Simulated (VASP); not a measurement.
# CdF2 (R-3m) in VASP: a series of runs, part 2 of 2

VASP 6.6.1. Earlier steps stand in the parts before.

### 3 Relaxation of cell and atoms, PBE

INCAR reads:

```
SYSTEM = CdF2
PREC = Accurate ; ENCUT = 600
EDIFF = 1E-6 ; ISMEAR = 0
SIGMA = 0.1 ; LREAL = .False.
LASPH = .True. ; NELM = 80
ALGO = Normal ; ISIF = 3
LWAVE = .False. ; LCHARG = .False.
GGA = PE ; IBRION = 2
NSW = 90 ; EDIFFG = -0.04
```

KPOINTS reads:

```
regular mesh
0
Gamma
  6 6 6
  0 0 0
```

POSCAR reads:

```
CdF2
1.0
    1.8445472800      1.0649498700      3.3080235800
   -1.8445472800      1.0649498700      3.3080235800
    0.0000000000     -2.1298997400      3.3080235800
Cd F
1 2
Direct
    0.0000000000      0.0000000000      0.0000000000
    0.1707054200      0.1707054200      0.1707054200
    0.8292945800      0.8292945800      0.8292945800
```

Potentials or basis: VASP PAW PBE potentials, release 64 (Cd, F).

Started as:

```
> cat potpaw_PBE.64/Cd/POTCAR potpaw_PBE.64/F/POTCAR > POTCAR
> mpirun -np 1 vasp_std > vasp.out
```

OUTCAR:

```text
SYSTEM = CdF2
   PREC = Accurate
   ENCUT = 600
   EDIFF = 1E-6
   ISMEAR = 0
   LREAL = .False.
   LASPH = .True.
   NELM = 80
   ISIF = 3
   GGA = PE
   IBRION = 2
   NSW = 90
   EDIFFG = -0.04

 ion  position               nearest neighbor table
   1  0.000  0.000  0.000-   2 1.69   3 1.69   3 2.67   3 2.67   2 2.67   2 2.67   3 2.67   2 2.67

   2  0.171  0.171  0.171-   1 1.69   1 2.67   1 2.67   1 2.67
   3  0.829  0.829  0.829-   1 1.69   1 2.67   1 2.67   1 2.67

  LATTYP: Found a trigonal (rhomboedric) cell.
 ALAT       =     3.9343986706
 COS(alpha) =     0.5604048924

  Lattice vectors:

 A1 = (   1.8445472800,   1.0649498700,   3.3080235800)
 A2 = (  -1.8445472800,   1.0649498700,   3.3080235800)
 A3 = (   0.0000000000,  -2.1298997400,   3.3080235800)

Analysis of symmetry for initial positions (statically):
[... 181 lines left out ...]
 cond. band min:       3.3236816452   @ k =   0.0000   0.0000   0.0000
 fundamental gap:      2.9662413557
 Fermi energy:         0.7987748479
[... 1064 lines left out ...]
      6      -6.8593      2.00000
[... 9 lines left out ...]
     16       8.9795      0.00000
     17       9.5653      0.00000

 [... further k-points ...]

[... ionic steps 4 to 21 ...]

--------------------------------------- Ionic step       22  -------------------------------------------

 number of electron      25.9999991 magnetization

------------------------ aborting loop because EDIFF is reached ----------------------------------------
[... 69 lines left out ...]
--------------------------------------- Ionic step       24  -------------------------------------------

 number of electron      25.9999995 magnetization

 Free energy of the ion-electron system (eV)
  ---------------------------------------------------
  ext. energy  EPLUGINS =         0.00000000
  ---------------------------------------------------
  free energy    TOTEN  =       -10.90340251 eV

  energy without entropy =      -10.90340251  energy(sigma->0) =      -10.90340251

 E-fermi :  -1.2645     XC(G=0): -10.1069

 val. band max:       -1.7389995243   @ k =  -0.3333   0.5000   0.1667
 cond. band min:       1.1470301623   @ k =   0.0000   0.0000   0.0000
 fundamental gap:      2.8860296866
 Fermi energy:        -1.2645292813
[... 510 lines left out ...]
  FREE ENERGIE OF THE ION-ELECTRON SYSTEM (eV)
  ---------------------------------------------------
  free  energy   TOTEN  =       -10.9034025087 eV

  energy  without entropy=      -10.9034025087  energy(sigma->0) =      -10.90340251

 reached required accuracy - stopping structural energy minimisation
```

It took 2.3 min on 1 thread of Intel Xeon 6975P-C (Granite Rapids), shared host; peak memory 0.19 GiB.

What came out:

| Quantity | Value |
| --- | --- |
| Free energy | -10.9034 eV |
| Relaxed volume | 13.80 Å³/atom |
| Relaxed cell | a = 3.882 Å, b = 3.882 Å, c = 3.882 Å, α = 60.01°, β = 60.01°, γ = 60.01° |
| Space group after relaxing (to 0.1 Å) | Fm-3m (No. 225) |
| Energy gained by relaxing | 1930.9 meV/atom |
| Ionic steps | 24 |
| Pressure after relaxing | 0.0 GPa |
| Largest force after relaxing | 0.020 eV/Å |
| Band gap on the k mesh | 2.89 eV (least direct gap 3.43 eV) |

Forces on the atoms (eV/Å):
```
Cd   0.000  0.000  0.000
F    0.000  0.000  0.020
F    0.000  0.000 -0.020
```

Step by step:
```csv
step,energy change (eV),largest force (eV/Å),pressure (GPa),volume (Å³)
1,0.0000,11.5026,73.40,38.99
2,0.2601,1.9790,-30.66,80.03
3,-3.4722,2.1237,-12.70,54.04
4,-3.5868,2.1222,-11.05,52.41
5,-3.8238,2.4987,1.70,45.45
6,-3.8389,2.3516,-1.49,46.58
7,-3.8372,2.3995,-0.37,46.16
8,-4.7292,1.8303,-2.29,47.07
9,-5.3124,1.2284,-2.54,47.78
10,-5.3736,1.1067,-2.25,47.85
11,-5.3779,1.0772,-2.12,47.84
12,-5.5972,0.3421,-5.58,46.44
13,-5.6841,0.0953,-6.36,45.19
14,-5.6959,0.2750,-6.04,44.60
15,-5.6858,0.4676,7.38,38.64
16,-5.7557,0.3277,-0.58,41.54
17,-5.7694,0.2100,-0.34,41.48
18,-5.7794,0.0048,0.22,41.38
19,-5.7796,0.0315,0.29,41.37
20,-5.7871,0.0370,-0.36,41.61
21,-5.7898,0.0641,-1.04,41.87
22,-5.7896,0.0460,1.33,40.80
23,-5.7922,0.0577,0.08,41.34
24,-5.7927,0.0196,-0.04,41.39
```

Final structure:
```yaml
crystal:
  lattice:
    - [1.94151, 1.12093, 3.16946]
    - [-1.94151, 1.12093, 3.16946]
    - [0.00000, -2.24187, 3.16946]
  atoms:
    - { symbol: Cd, position: [0.00000, 0.00000, 0.00000] }
    - { symbol: F, position: [0.24964, 0.24964, 0.24964] }
    - { symbol: F, position: [0.75036, 0.75036, 0.75036] }
```
